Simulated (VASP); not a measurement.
# Ti5SiMo (P4/mmm) in VASP: further runs

Ti5SiMo is run at these levels: PBE; tasks: single point.

Program: VASP 6.6.1. These are calculated values, not measurements. Logs are shortened: lines on timing, memory, paths and dates and some standing lists are left out, and cuts for length are marked.

### 1 The cell of the first run

Symmetry: P4/mmm, No. 123, tetragonal system. Conventional cell: a = 4.210 Å, b = 4.210 Å, c = 6.673 Å, α = 90.00°, β = 90.00°, γ = 90.00°. Within 3.6 Å of Ti (site symmetry 2mm) lie 2 Mo at 2.62 Å and 8 Ti at 2.76 to 3.56 Å and 2 Si at 2.76 Å. Ti (site symmetry 4/mmm) has 8 Ti at 2.76 Å and 4 Si at 2.98 Å and 2 Mo at 3.34 Å within 3.6 Å. Within 3.6 Å of Si (site symmetry 4/mmm) lie 12 Ti at 2.76 to 2.98 Å. Within 3.5 Å of Mo (site symmetry 4/mmm) lie 10 Ti at 2.62 to 3.34 Å.

The cell was generated, and may not be a known phase.

### 2 Single point, PBE

INCAR

```
  ALGO = Normal
  EDIFF = 1E-6
  ENCUT = 500
  GGA = PE
  GGA_COMPAT = F
  ISIF = 2
  ISMEAR = 0
  LASPH = T
  LCHARG = T
  LELF = T
  LREAL = F
  LVHAR = T
  LWAVE = F
  NBANDS = 48
  NELM = 120
  PREC = Accurate
  SIGMA = 0.1
```

KPOINTS

```
k-points
0
Gamma
  4 4 4
```

POSCAR

```
Ti5SiMo
1.0
    4.2100628863      0.0000000000      0.0000000000
    0.0000000000      4.2100628863      0.0000000000
    0.0000000000      0.0000000000      6.6731045975
Ti Si Mo
5 1 1
Direct
    0.0000000000      0.5000000000      0.2669142141
    0.0000000000      0.5000000000      0.7330857859
    0.5000000000      0.0000000000      0.2669142141
    0.5000000000      0.0000000000      0.7330857859
    0.0000000000      0.0000000000      0.0000000000
    0.5000000000      0.5000000000      0.0000000000
    0.0000000000      0.0000000000      0.5000000000
```

Potentials or basis: VASP PAW PBE potentials, release 64 (Ti_sv, Si, Mo_sv).

Run with:

```console
> cat potpaw_PBE.64/Ti_sv/POTCAR potpaw_PBE.64/Si/POTCAR potpaw_PBE.64/Mo_sv/POTCAR > POTCAR
> mpirun -np 1 vasp_std > vasp.out
```

OUTCAR:

```text
EDIFF = 1E-6
   ENCUT = 500
   GGA = PE
   ISIF = 2
   ISMEAR = 0
   LASPH = T
   LREAL = F
   NELM = 120
   PREC = Accurate

 ion  position               nearest neighbor table
   1  0.000  0.500  0.267-   7 2.62   7 2.62   5 2.76   5 2.76   6 2.76   6 2.76
   2  0.000  0.500  0.733-   7 2.62   7 2.62   5 2.76   5 2.76   6 2.76   6 2.76
   3  0.500  0.000  0.267-   7 2.62   7 2.62   5 2.76   6 2.76   5 2.76   6 2.76
   4  0.500  0.000  0.733-   7 2.62   7 2.62   5 2.76   6 2.76   5 2.76   6 2.76
   5  0.000  0.000  0.000-   1 2.76   2 2.76   3 2.76   4 2.76   1 2.76   2 2.76   3 2.76   4 2.76
                             6 2.98   6 2.98   6 2.98   6 2.98
   6  0.500  0.500  0.000-   1 2.76   2 2.76   3 2.76   4 2.76   3 2.76   4 2.76   1 2.76   2 2.76
                             5 2.98   5 2.98   5 2.98   5 2.98
   7  0.000  0.000  0.500-   1 2.62   2 2.62   3 2.62   4 2.62   1 2.62   2 2.62   3 2.62   4 2.62

  LATTYP: Found a simple tetragonal cell.
 ALAT       =     4.2100628863
 C/A-ratio  =     1.5850367982

  Lattice vectors:

 A1 = (   4.2100628863,   0.0000000000,   0.0000000000)
 A2 = (   0.0000000000,   4.2100628863,   0.0000000000)
 A3 = (   0.0000000000,   0.0000000000,   6.6731045975)

Analysis of symmetry for initial positions (statically):
=====================================================================
 Subroutine PRICEL returns:
 Original cell was already a primitive cell.

 Routine SETGRP: Setting up the symmetry group for a
 simple tetragonal supercell.

 Subroutine GETGRP returns: Found 16 space group operations
 (whereof 16 operations were pure point group operations)
 out of a pool of 16 trial point group operations.

The static configuration has the point symmetry D_4h.

Analysis of symmetry for dynamics (positions and initial velocities):
=====================================================================
 Subroutine PRICEL returns:
 Original cell was already a primitive cell.

 Routine SETGRP: Setting up the symmetry group for a
 simple tetragonal supercell.

 Subroutine GETGRP returns: Found 16 space group operations
 (whereof 16 operations were pure point group operations)
 out of a pool of 16 trial point group operations.

The dynamic configuration has the point symmetry D_4h.

 Subroutine INISYM returns: Found 16 space group operations
 (whereof 16 operations are pure point group operations),
 and found     1 'primitive' translations

----------------------------------------------------------------------------------------
[... 101 lines left out ...]
   NFREE  =      0    steps in history (QN), initial steepest desc. (CG)
   ISIF   =      2    stress and relaxation
   ISYM   =      2    0-nonsym 1-usesym 2-fastsym
   POTIM  = 0.5000    time-step for ionic-motion
   TEBEG  =    0.0;   TEEND  =   0.0 temperature during run
   PSTRESS=    0.0 pullay stress
   NELECT =      78.0000    total number of electrons
   NUPDOWN=      -1.0000    fix difference up-down
   EMIN   =  10.00;   EMAX   =-10.00  energy-range for DOS
   EFERMI =   0.00;   METHOD = LEGACY
   ISMEAR =     0;   SIGMA  =   0.10  broadening in eV -4-tet -1-fermi 0-gaus
   EFERMI_NEDOS =   21; number of points for ismear=-14 and -15
   IALGO  =     38    algorithm
   IMIX   =      4    mixing-type and parameters
     AMIX     =   0.40;   BMIX     =  1.00
     AMIX_MAG =   1.60;   BMIX_MAG =  1.00
  volume/ion in A,a.u.               =      16.90       114.03
  Fermi-wavevector in a.u.,A,eV,Ry     =   1.424967  2.692796 27.627033  2.030530
  Thomas-Fermi vector in A             =   2.545401
   LORBIT       =      0    0 simple, 1 ext, 2 COOP (PROOUT), +10 PAW based schemes
   GGA     = PE    functional components
   LHFCALC =     F    Hartree Fock is set to
   AEXX    =    0.0000 exact exchange contribution
   IVDW    =     0    specifies the selected vdW correction
   LEPSILON=     F    determine dielectric tensor
   LRPA    =     F    only Hartree local field effects (RPA)
 non-spin polarized calculation
 Gauss-broadening in eV      SIGMA  =   0.10
  energy-cutoff  :      500.00
  volume of cell :      118.28
 maximum number of plane-waves:      3036
 NGX is ok and might be reduce to    32
   NGX = 15   NGY = 15   NGZ = 25

 number of electron      77.9999982 magnetization

 Free energy of the ion-electron system (eV)
  ---------------------------------------------------
  ext. energy  EPLUGINS =         0.00000000
  ---------------------------------------------------
  free energy    TOTEN  =       -56.24409791 eV

  energy without entropy =      -56.21288209  energy(sigma->0) =      -56.22849000

 E-fermi :   8.7020     XC(G=0): -11.5489

 val. band max:        8.6944303796   @ k =   0.2500   0.2500   0.5000
 cond. band min:       8.7317249800   @ k =   0.5000   0.0000   0.5000
 fundamental gap:      0.0372946005
 Fermi energy:         8.7019967469

 k-point     1 :       0.0000    0.0000    0.0000
  band No.  band energies     occupation
      1     -51.1104      2.00000
      2     -47.9157      2.00000
      3     -47.8894      2.00000
      4     -47.8362      2.00000
      5     -47.8255      2.00000
      6     -47.6680      2.00000
[... 907 lines left out ...]
     47      10.8476      0.00000
     48      10.8808      0.00000

------------------------ aborting loop because EDIFF is reached ----------------------------------------

  FORCE on cell =-STRESS in cart. coord.  units (eV):
  Direction    XX          YY          ZZ          XY          YZ          ZX
  --------------------------------------------------------------------------------------
  -------------------------------------------------------------------------------------
  Total       -0.0069753     -0.0069753      0.1938413      0.0000000      0.0000000      0.0000000
  in kB       -0.0944865     -0.0944865      2.6257407      0.0000000      0.0000000      0.0000000
  external PRESSURE =       0.8122559 kB  Pullay stress =       0.0000000 kB

 VOLUME and BASIS-vectors are now :
 -----------------------------------------------------------------------------
  energy-cutoff  :      500.00
  volume of cell :      118.28
      direct lattice vectors                 reciprocal lattice vectors
     4.210062886  0.000000000  0.000000000     0.237526143  0.000000000  0.000000000
     0.000000000  4.210062886  0.000000000     0.000000000  0.237526143  0.000000000
     0.000000000  0.000000000  6.673104598     0.000000000  0.000000000  0.149855286

 POSITION                                       TOTAL-FORCE (eV/Angst)
 -----------------------------------------------------------------------------------
      0.00000      2.10503      1.78115        -0.000000      0.000000     -0.035893
      0.00000      2.10503      4.89196         0.000000      0.000000      0.035893
      2.10503      0.00000      1.78115         0.000000     -0.000000     -0.035893
      2.10503      0.00000      4.89196         0.000000      0.000000      0.035893
      0.00000      0.00000      0.00000         0.000000      0.000000     -0.000000
      2.10503      2.10503      0.00000         0.000000      0.000000     -0.000000
      0.00000      0.00000      3.33655         0.000000      0.000000     -0.000000
 -----------------------------------------------------------------------------------
    total drift:                                0.000000      0.000000     -0.000000

  FREE ENERGIE OF THE ION-ELECTRON SYSTEM (eV)
  ---------------------------------------------------
  free  energy   TOTEN  =       -56.2440979100 eV

  energy  without entropy=      -56.2128820932  energy(sigma->0) =      -56.22849000
```

stdout:

```text
POSCAR found type information on POSCAR TiSiMo
 POSCAR found :  3 types and       7 ions
 scaLAPACK will be used
 LDA part: xc-table for (Slater+PW92), standard interpolation
 POSCAR, INCAR and KPOINTS ok, starting setup
 FFT: planning ... GRIDC
 FFT: planning ... GRID_SOFT
 FFT: planning ... GRID
 WAVECAR not read
 entering main loop
```

Run time: 100 s. Hardware: 1 thread of Intel Xeon (Emerald Rapids), shared host; peak memory 0.26 GiB.

What came out:

```yaml
Free_energy: -56.2441 eV
Pressure: 0.1 GPa
Largest_force: 0.036 eV/Å
Band_gap_on_the_k_mesh: zero (bands 39 and 40 overlap by 1.43 eV)
```

Forces in eV/Å, atoms in the order of the input:
```
Ti   0.000  0.000 -0.036
Ti   0.000  0.000  0.036
Ti   0.000  0.000 -0.036
Ti   0.000  0.000  0.036
Ti   0.000  0.000  0.000
Si   0.000  0.000  0.000
Mo   0.000  0.000  0.000
```

Stress tensor (GPa, compression positive):
```
-0.01  0.00  0.00
 0.00 -0.01  0.00
 0.00  0.00  0.26
```

Levels at points of the mesh, in eV from the Fermi level:
```csv
k point,band 35,band 36,band 37,band 38,band 39,band 40,band 41,band 42,band 43,band 44
"(0.00, 0.00, 0.00)",-1.34,-1.34,-0.55,-0.48,-0.26,-0.26,0.72,1.08,1.08,1.84
"(0.50, 0.00, 0.00)",-1.22,-0.92,-0.61,-0.51,0.05,0.48,0.53,0.53,0.56,1.21
"(0.50, 0.50, 0.00)",-0.36,-0.36,0.46,0.57,0.57,0.61,0.61,0.75,1.16,1.16
"(0.00, 0.00, 0.50)",-1.34,-1.25,-1.02,-1.02,-0.86,-0.86,1.06,1.06,1.77,2.08
"(0.50, 0.00, 0.50)",-1.25,-1.18,-0.69,-0.14,-0.05,0.03,0.17,0.51,0.66,0.85
"(0.50, 0.50, 0.50)",-1.46,-1.04,-0.99,0.23,0.23,0.45,0.56,0.77,0.77,0.84
```

Caveat: the k points lie up to 0.37 Å⁻¹ apart, too coarse for converged energies and pressures of a metal.

### 3 Single point, PBE

This run uses another cell than the first one, of 17.30 Å³/atom.

INCAR

```
ALGO = Normal
EDIFF = 1E-6
ENCUT = 500
GGA = PE
GGA_COMPAT = F
ISIF = 2
ISMEAR = 0
LASPH = T
LCHARG = T
LELF = T
LREAL = F
LVHAR = T
LWAVE = F
NBANDS = 48
NELM = 120
PREC = Accurate
SIGMA = 0.1
```

KPOINTS is that of step 2.

POSCAR

```
Ti5SiMo
1.0
    4.4425972249      0.0000000000      0.0000000000
    0.0000000000      4.4425972249      0.0000000000
    0.0000000000      0.0000000000      6.1370227927
Ti Si Mo
5 1 1
Direct
    0.0000000000      0.5000000000      0.2599030209
    0.0000000000      0.5000000000      0.7400969791
    0.5000000000      0.0000000000      0.2599030209
    0.5000000000      0.0000000000      0.7400969791
    0.0000000000      0.0000000000      0.0000000000
    0.0000000000      0.0000000000      0.5000000000
    0.5000000000      0.5000000000      0.0000000000
```

Potentials or basis: VASP PAW PBE potentials, release 64 (Ti_sv, Si, Mo_sv).

Run with:

```console
> cat potpaw_PBE.64/Ti_sv/POTCAR potpaw_PBE.64/Si/POTCAR potpaw_PBE.64/Mo_sv/POTCAR > POTCAR
> mpirun -np 1 vasp_std > vasp.out
```

Run time: 93 s. Hardware: 1 thread of Intel Xeon 8481C, shared host; peak memory 0.26 GiB.

The run converged. Its results:

| Property | Result |
| --- | --- |
| Free energy | -56.4569 eV |
| Pressure | -0.3 GPa |
| Largest force | 0.012 eV/Å |
| Band gap on the k mesh | zero (bands 39 and 40 overlap by 0.61 eV) |

Forces on the atoms (eV/Å):
```
Ti   0.000  0.000 -0.012
Ti   0.000  0.000  0.012
Ti   0.000  0.000 -0.012
Ti   0.000  0.000  0.012
Ti   0.000  0.000  0.000
Si   0.000  0.000  0.000
Mo   0.000  0.000  0.000
```

Levels at points of the mesh, in eV from the Fermi level:
```tsv
k point	band 36	band 37	band 38	band 39	band 40	band 41	band 42	band 43
(0.00, 0.00, 0.00)	-0.81	-0.23	0.42	0.42	0.68	0.68	0.79	1.24
(0.50, 0.00, 0.00)	-1.18	-1.04	-0.96	-0.58	0.02	0.34	0.36	0.97
(0.50, 0.50, 0.00)	-0.39	-0.38	-0.38	-0.30	0.32	0.32	0.77	0.77
(0.00, 0.00, 0.50)	-0.76	-0.68	-0.03	-0.03	0.44	0.56	0.56	1.13
(0.50, 0.00, 0.50)	-0.89	-0.59	-0.50	-0.45	-0.19	-0.14	0.09	0.66
(0.50, 0.50, 0.50)	-0.86	-0.39	-0.10	-0.10	0.02	0.22	0.22	0.63
```

The gap in the log of VASP goes by the Fermi energy; the results here count the filled bands.